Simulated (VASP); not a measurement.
A run of VASP 6.6.1:

File INCAR:

```
SYSTEM = VNO
ALGO     = Normal         ! electronic algorithm
DIPOL    = 0.5 0.5 0.293
EDIFF    = 1E-7           ! SCF threshold, eV
ENCUT    = 520            ! plane-wave cutoff, eV
GGA      = PE             ! functional
IDIPOL   = 3            
ISIF     = 2              ! what is computed and relaxed
ISMEAR   = 0              ! smearing method
LASPH    = .True.         ! aspherical terms in the spheres
LCHARG   = .False.        ! write CHGCAR
LDIPOL   = .True.       
LREAL    = .False.        ! projectors in reciprocal space
LWAVE    = .False.        ! write WAVECAR
NBANDS   = 19             ! bands
NELM     = 100            ! most SCF steps
PREC     = Accurate       ! precision mode
SIGMA    = 0.02           ! smearing width, eV
```

File KPOINTS:

```
k-points
0
Gamma
  10 10 1
  0 0 0
```

File POSCAR:

```
VNO
1.0
    3.1150618835      0.0025386845      0.0000000000
   -0.0024440379      2.9950192720      0.0000000000
    0.0000000000      0.0000000000     28.9423300000
V N O
1 1 1
Direct
    0.1622653867      0.1677677167      0.2930489240
    0.1622653867      0.6677677167      0.3252364883
    0.6622653867      0.1677677167      0.2618105177
```

Potentials or basis: VASP PAW PBE potentials, release 64 (V_sv, N, O).

The run is started by

```console
$ cat potpaw_PBE.64/V_sv/POTCAR potpaw_PBE.64/N/POTCAR potpaw_PBE.64/O/POTCAR > POTCAR
$ mpirun -np 1 vasp_std > vasp.out
```

Hardware: 1 thread of AMD EPYC 7R13, on a shared host.

Task: Estimate the wall time of this run.

Result: Run time: 15 min on 1 thread of AMD EPYC 7R13 (shared host), peak memory 0.44 GiB. Counts: scf iterations 31, k points 36.
